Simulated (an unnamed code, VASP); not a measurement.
**Al3Cu: VASP beside the unnamed code**

```
Al Cu
1.0
     3.85488    0.00000    0.00000
     0.00000    3.85488    0.00000
     0.00000    0.00000    3.85488
Al Cu
3 1
Direct
  0.00000 0.47813 0.50000
  0.50000 0.00000 0.50000
  0.50000 0.52187 0.00000
  0.00000 0.00000 0.00000
```

Change from the starting cell: mode 8 frozen in at -0.084 Å, strain +e along z and -e/2 along x and y +0.0000.

Alike in both runs: task single point; functional LDA; k mesh 10 × 10 × 10; occupations gaussian, width 0.15 eV; no spin polarisation.

|  | VASP | unnamed code |
| --- | --- | --- |
| version | VASP 6.6.1 | unnamed code |
| potentials or method | VASP PAW LDA potentials, release 64 (Al, Cu), cutoff 520 eV | scalar-relativistic, plane waves, PAW |
| valence electrons in the cell | 20 | 28 |

VASP gave:

* gap on the k mesh at the Fermi level (eV): none
* pressure (GPa): 0.5
* traceless stress, the component that is largest in VASP (GPa): 0.14
* rms of the force components (eV/Å): 0.165

Task: Which values does the unnamed code return?

Result: gap on the k mesh at the Fermi level (eV): none; pressure (GPa): 0.4; traceless stress, the component that is largest in VASP (GPa): 0.15; rms of the force components (eV/Å): 0.163.

LDA's correlation is that of Perdew and Zunger in VASP and of Perdew and Wang (1992) in the unnamed code. Atom by atom the forces differ by 0.002 eV/Å (rms over components). A gap of «none» marks a metal or a gap that the smearing closes. VASP's potentials hold 20 valence electrons a cell and the unnamed code's 28, so a difference there can come from the potentials and not from the codes.

How long it took:

|  | VASP | unnamed code |
| --- | --- | --- |
| wall time | not given | 24 s |
| run on | 1 core | 2 threads |
| processor | Intel Xeon Platinum 8175M (Skylake/Cascade Lake) | Arm Neoverse N1 |
| launch command | `mpirun -np 1 vasp_std > vasp.out` | `dft run input.yaml --threads 2 --pin off --max-ram 4096MiB --backend cpu --events-out ev --progress --plain --runs-dir out` |

Each run was timed once on a host shared with other jobs, which can slow it. A run may also have computed things that aren't shown. The unnamed code was a development build. These times show the scale of the cost.
